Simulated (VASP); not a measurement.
# Fe (Im-3m) in VASP: notebook, part 2 of 2

VASP 6.6.1. The steps go on from the part before.

## Step 3: Single point, LDA, collinear spin, ferromagnetic start (volume scaled by 1.04)

Contents of INCAR:

```
SYSTEM = Fe
ALGO = Normal
EDIFF = 1E-7
ENCUT = 520
GGA = CA
ISIF = 2
ISMEAR = -1
ISPIN = 2
LASPH = .TRUE.
LCHARG = .TRUE.
LELF = .TRUE.
LMAXMIX = 4
LORBIT = 11
LREAL = .FALSE.
LVHAR = .TRUE.
LWAVE = .FALSE.
MAGMOM = 3
NBANDS = 14
NELM = 150
PREC = Accurate
SIGMA = 0.05
```

Contents of KPOINTS:

```
k-points
0
G
  13 13 13
  0 0 0
```

Contents of POSCAR:

```
Fe
1.0
   -1.4619890197      1.4619890197      1.4619890197
    1.4619890197     -1.4619890197      1.4619890197
    1.4619890197      1.4619890197     -1.4619890197
Fe
1
Direct
    0.0000000000      0.0000000000      0.0000000000
```

Potentials or basis: VASP PAW LDA potentials, release 64 (Fe).

The run is started by

```bash
$ cat potpaw_LDA.64/Fe/POTCAR > POTCAR
$ mpirun -np 1 vasp_std > vasp.out
```

OUTCAR:

```text
SYSTEM = Fe
   EDIFF = 1E-7
   ENCUT = 520
   GGA = CA
   ISIF = 2
   ISMEAR = -1
   ISPIN = 2
   LASPH = .TRUE.
   LORBIT = 11
   LREAL = .FALSE.
   NELM = 150
   PREC = Accurate

 ion  position               nearest neighbor table
   1  0.000  0.000  0.000-

  LATTYP: Found a body centered cubic cell.
 ALAT       =     2.9239780394

  Lattice vectors:

[... 1016 lines left out ...]
     14      41.3181      0.00000

 [... further k-points ...]
[... 5 lines left out ...]
  --------------------------------------------------------------------------------------
  -------------------------------------------------------------------------------------
  Total       -2.3123389     -2.3123389     -2.3123389      0.0000000     -0.0000000     -0.0000000
  in kB     -296.3942355   -296.3942355   -296.3942355      0.0000000     -0.0000000     -0.0000000
  external PRESSURE =    -296.3942355 kB  Pullay stress =       0.0000000 kB

 VOLUME and BASIS-vectors are now :
 -----------------------------------------------------------------------------
  energy-cutoff  :      520.00
  volume of cell :       12.50
      direct lattice vectors                 reciprocal lattice vectors
    -1.461989020  1.461989020  1.461989020     0.000000000  0.341999833  0.341999833
     1.461989020 -1.461989020  1.461989020     0.341999833  0.000000000  0.341999833
     1.461989020  1.461989020 -1.461989020     0.341999833  0.341999833  0.000000000

 POSITION                                       TOTAL-FORCE (eV/Angst)
 -----------------------------------------------------------------------------------
      0.00000      0.00000      0.00000        -0.000000      0.000000      0.000000
 -----------------------------------------------------------------------------------
    total drift:                                0.000000     -0.000000     -0.000000

  FREE ENERGIE OF THE ION-ELECTRON SYSTEM (eV)
  ---------------------------------------------------
  free  energy   TOTEN  =        -8.9848494635 eV

  energy  without entropy=       -8.9731909428  energy(sigma->0) =       -8.97902020

 total charge

# of ion       s       p       d       tot
------------------------------------------
    1        0.451   0.454   6.197   7.102

 magnetization (x)

# of ion       s       p       d       tot
------------------------------------------
    1       -0.012  -0.036   2.312   2.263
```

stdout:

```text
POSCAR found type information on POSCAR Fe
 POSCAR found :  1 types and       1 ions
 scaLAPACK will be used
 LDA part: xc-table for (Slater(with rela. corr.)+CA(PZ))
 , standard interpolation
 POSCAR, INCAR and KPOINTS ok, starting setup
 FFT: planning ... GRIDC
 FFT: planning ... GRID_SOFT
 FFT: planning ... GRID
 WAVECAR not read
 entering main loop
```

Wall time 19 s (1 thread of Intel Xeon 6975P-C, shared host); peak memory 0.14 GiB.

What came out:

```
Free energy                                           : -8.9848 eV
Pressure                                              : -29.6 GPa
Net moment                                            : 2.28 μB per cell
Site moments                                          : Fe +2.26 μB
Valence electrons inside the program's atomic spheres : Fe 7.10
```

Levels at points of the mesh, in eV from the Fermi level:
Spin up:
```
           k point  band 2  band 3  band 4  band 5  band 6  band 7  band 8  band 9
(0.00, 0.00, 0.00)   -2.09   -2.09   -2.09   -0.92   -0.92   23.97   23.97   23.97
```
Spin down:
| k point | band 1 | band 2 | band 3 | band 4 | band 5 | band 6 | band 7 | band 8 |
| --- | --- | --- | --- | --- | --- | --- | --- | --- |
| (0.00, 0.00, 0.00) | -7.59 | -0.21 | -0.21 | -0.21 | 1.42 | 1.42 | 24.09 | 24.09 |

Caveat: the cell differs from its parent crystal (volume scaled by 1.04).

## Step 4: Single point, LDA, collinear spin, ferromagnetic start (volume scaled by 1.06)

Contents of INCAR:

```
PREC     = Accurate       # precision mode
ENCUT    = 520            # plane-wave cutoff, eV
EDIFF    = 1E-7           # SCF threshold, eV
ISMEAR   = -1             # smearing method
SIGMA    = 0.05           # smearing width, eV
LREAL    = F              # projectors in reciprocal space
LASPH    = T              # aspherical terms in the spheres
NELM     = 150            # most SCF steps
ALGO     = Normal         # electronic algorithm
ISIF     = 2              # what is computed and relaxed
LWAVE    = F              # write WAVECAR
LCHARG   = F              # write CHGCAR
ISPIN    = 2              # spin polarisation
MAGMOM   = 3              # initial moments
LORBIT   = 11             # projections on sites
LMAXMIX  = 4              # l up to which the mixer works
GGA      = CA             # functional
NBANDS   = 14             # bands
```

Contents of KPOINTS:

```
Automatic mesh
0
Gamma
  13 13 13
```

Contents of POSCAR:

```
Fe
1.0
   -1.4713013028      1.4713013028      1.4713013028
    1.4713013028     -1.4713013028      1.4713013028
    1.4713013028      1.4713013028     -1.4713013028
Fe
1
Direct
    0.0000000000      0.0000000000      0.0000000000
```

The run is started by

```bash
$ cat potpaw_LDA.64/Fe/POTCAR > POTCAR
$ mpirun -np 1 vasp_std > vasp.out
```

Run time: 20 s. Hardware: 1 thread of Intel Xeon 6975P-C, shared host; peak memory 0.14 GiB.

The run converged. Its results:

```yaml
Free_energy: -8.9397 eV
Pressure: -30.6 GPa
Net_moment: 2.35 μB per cell
Site_moments: Fe +2.33 μB
Valence_electrons_inside_the_program's_atomic_spheres: Fe 7.07
```

Levels at points of the mesh, in eV from the Fermi level:
Spin up:
```
           k point  band 1  band 2  band 3  band 4  band 5  band 6  band 7  band 8  band 9  band 10
(0.00, 0.00, 0.00)   -7.85   -2.07   -2.07   -2.07   -0.93   -0.93   23.77   23.77   23.77    28.21
```
Spin down:
```
           k point  band 1  band 2  band 3  band 4  band 5  band 6
(0.00, 0.00, 0.00)   -7.48   -0.13   -0.13   -0.13    1.46    1.46
```

Caveat: the cell differs from its parent crystal (volume scaled by 1.06).

## Step 5: Single point, LDA, collinear spin, ferromagnetic start

This run uses another cell than the first one, of 12.02 Å³/atom, 0.980 times its volume.

Contents of INCAR:

```
SYSTEM = Fe
PREC = Accurate ; ENCUT = 520
EDIFF = 1E-6 ; ISMEAR = -1
SIGMA = 0.05 ; LREAL = .False.
LASPH = .True. ; NELM = 150
ALGO = Fast ; ISIF = 2
LWAVE = .False. ; LCHARG = .False.
ISPIN = 2 ; MAGMOM = 3
LORBIT = 11 ; LMAXMIX = 4
GGA = CA ; NBANDS = 14
```

Contents of KPOINTS:

```
Automatic mesh
0
Gamma
  13 13 13
  0 0 0
```

Contents of POSCAR:

```
Fe
1.0
   -1.4430000000      1.4430000000      1.4430000000
    1.4430000000     -1.4430000000      1.4430000000
    1.4430000000      1.4430000000     -1.4430000000
Fe
1
Direct
    0.0000000000      0.0000000000      0.0000000000
```

The run is started by

```bash
$ cat potpaw_LDA.64/Fe/POTCAR > POTCAR
$ mpirun -np 1 vasp_std > vasp.out
```

It took 56 s on 1 thread of AMD EPYC 7R13, shared host; peak memory 0.11 GiB.

The run converged. Its results:

- Free energy: -9.0699 eV
- Pressure: -26.9 GPa
- Net moment: 2.16 μB per cell
- Site moments: Fe +2.15 μB
- Valence electrons inside the program's atomic spheres: Fe 7.17

Levels at points of the mesh, in eV from the Fermi level:
Spin up:
```csv
k point,band 1,band 2,band 3,band 4,band 5,band 6,band 7,band 8,band 9,band 10
"(0.00, 0.00, 0.00)",-8.17,-2.16,-2.16,-2.16,-0.92,-0.92,24.35,24.35,24.35,29.13
```
Spin down:
```csv
k point,band 1,band 2,band 3,band 4,band 5,band 6,band 7,band 8
"(0.00, 0.00, 0.00)",-7.82,-0.38,-0.38,-0.38,1.35,1.35,24.47,24.47
```

## Step 6: Single point, PBE

This run uses another cell than the first one, of 12.02 Å³/atom, 0.980 times its volume.

Contents of INCAR:

```
SYSTEM = Fe
PREC = Accurate
ENCUT = 520
EDIFF = 1E-6
ISMEAR = -1
SIGMA = 0.05
LREAL = .False.
LASPH = .True.
NELM = 80
ALGO = Normal
ISIF = 2
LWAVE = .False.
LCHARG = .True.
GGA = PE
LELF = .True.
LVHAR = .True.
NBANDS = 10
```

Contents of KPOINTS:

```
regular mesh
0
Gamma
  13 13 13
  0 0 0
```

POSCAR is that of step 5.

Potentials or basis: VASP PAW PBE potentials, release 64 (Fe).

The run is started by

```bash
$ cat potpaw_PBE.64/Fe/POTCAR > POTCAR
$ mpirun -np 1 vasp_std > vasp.out
```

Wall time 8.9 s (1 thread of Intel Xeon 6975P-C, shared host); peak memory 0.13 GiB.

It converged, with:

* Free energy: -7.6312 eV
* Pressure: -26.5 GPa
* Band gap on the k mesh: zero (band 4 reaches 6.07 eV, above the bottom of band 5 at 4.46 eV)

Levels at points of the mesh, in eV from the Fermi level:
| k point | band 1 | band 2 | band 3 | band 4 | band 5 | band 6 | band 7 | band 8 | band 9 |
| --- | --- | --- | --- | --- | --- | --- | --- | --- | --- |
| (0.00, 0.00, 0.00) | -8.10 | -1.47 | -1.47 | -1.47 | -0.03 | -0.03 | 24.29 | 24.29 | 24.29 |

Caveat: the run has no spin polarisation. Spin polarisation is off, so any magnetic state and its effect on volume and gap are missing.

## Step 7: The runs side by side

| level | potentials or basis | spin | cell | gap on the mesh (eV) | pressure (GPa) | moment (μB) |
| --- | --- | --- | --- | --- | --- | --- |
| LDA | VASP PAW LDA potentials, release 64 (Fe) | collinear, ferromagnetic start | a = 2.516 Å, angles 109.5°, 1 atom | none | -28.6 | 2.21 |
| LDA | VASP PAW LDA potentials, release 64 (Fe) | collinear, ferromagnetic start | a = 2.532 Å, angles 109.5°, 1 atom | none | -29.6 | 2.28 |
| LDA | VASP PAW LDA potentials, release 64 (Fe) | collinear, ferromagnetic start | a = 2.548 Å, angles 109.5°, 1 atom | none | -30.6 | 2.35 |
| LDA | VASP PAW LDA potentials, release 64 (Fe) | collinear, ferromagnetic start | a = 2.499 Å, angles 109.5°, 1 atom | none | -26.9 | 2.16 |
| PBE | VASP PAW PBE potentials, release 64 (Fe) | off | a = 2.499 Å, angles 109.5°, 1 atom | none | -26.5 | - |

Alike in all rows: task single point; k mesh 13 × 13 × 13; cutoff (eV) 520; smearing fermi-dirac 0.05 eV.

Absolute energies hang on the potentials; compare differences alone.
